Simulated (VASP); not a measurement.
**LiF: G0W0 quasiparticle levels with PBE**

The system is LiF.

```
Li F
1.0
     2.51626    0.00000    0.00000
     0.00000    2.51626    0.00000
     0.00000    0.00000    2.51626
Li F
1 1
Direct
  0.00000 0.00000 0.00000
  0.50000 0.50000 0.50000
```

| Property | Result |
| --- | --- |
| Program | VASP 6.6.1 |
| Task | G0W0 quasiparticle levels |
| Functional | PBE |
| Potentials or basis | VASP PAW PBE potentials, release 64 (Li_GW, F_GW) |
| Cutoff | 500 eV |
| k mesh | 6 × 6 × 6 |
| Occupations | gaussian, width 0.01 eV |
| Spin | no spin polarisation |
| Dipole correction | no |
| GW scheme | G0W0 |
| GW iterations | 1 |
| Cutoff of the response function | 200 |
| Frequency points | 96 |
| Empty bands | 118 |
| Further INCAR settings | ALGO = EVGW0; EDIFF = 1e-08; NBANDS = 122 |

```json
{
  "Quasiparticle gap": "11.95 eV",
  "Least direct quasiparticle gap": "12.79 eV",
  "Band gap of the starting levels on the mesh": "7.90 eV",
  "Least direct gap of the starting levels on the mesh": "8.63 eV"
}
```

It took 3.9 min on 1 thread of Intel(R) Xeon(R) Platinum 8559C (Emerald Rapids), on a shared host, peak memory 0.43 GiB.

Caveat: the k points lie up to 0.42 Å⁻¹ apart; bands, screening cutoff and mesh are small and nothing is extrapolated, so the quasiparticle values aren't converged; the structure was generated, so it needn't be the stable form of LiF.
